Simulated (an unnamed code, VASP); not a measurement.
## HgTe in VASP and in the unnamed code

```
Hg Te
1.0
     2.99955   -3.00014    0.00000
     2.99955    3.00014    0.00000
     0.00000    0.00000    6.00867
Hg Te
2 2
Direct
  0.26572 0.73428 0.75000
  0.76608 0.23392 0.25000
  0.72487 0.27513 0.75000
  0.22513 0.77487 0.25000
```

Change from the starting cell: mode 7 (91.4 1/cm) frozen in, largest displacement +0.150 Å.

Alike in both runs: task single point; functional PBEsol; k mesh 12 × 12 × 8; occupations gaussian, width 0.15 eV; no spin polarisation.

|  | VASP | unnamed code |
| --- | --- | --- |
| version | VASP 6.6.1 | unnamed code |
| potentials or method | VASP PAW PBE potentials, release 64 (Hg, Te), cutoff 520 eV | scalar-relativistic, plane waves, PAW |
| valence electrons in the cell | 36 | 72 |

The unnamed code gave:

```
gap on the k mesh at the Fermi level (eV)                     : none
pressure (GPa)                                                : 1.4
traceless stress, the component that is largest in VASP (GPa) : 2.97
rms of the force components (eV/Å)                            : 0.419
```

Q: What did VASP give for the same quantities?

A: gap on the k mesh at the Fermi level (eV): none; pressure (GPa): 1.6; traceless stress, the component that is largest in VASP (GPa): 3.04; rms of the force components (eV/Å): 0.429.

VASP's potentials were made for PBE, not for PBEsol. Atom by atom the forces differ by 0.010 eV/Å (rms over components). A gap of «none» marks a metal or a gap that the smearing closes. VASP's potentials hold 36 valence electrons a cell and the unnamed code's 72, so a difference there can come from the potentials and not from the codes.

Spin-orbit coupling is off throughout.

Cost of the runs:

- unnamed code: 27 s of wall time on 2 threads of an Intel Xeon 6975P-C (Granite Rapids), started by `dft run input.yaml --threads 2 --pin off --max-ram 5120MiB --backend cpu --events-out ev --progress --plain --runs-dir out`.

Each time is that of a single run on a host shared with other jobs, which can slow it. A time includes anything else that the run computed. The unnamed code was a development build. These times show the scale of the cost.
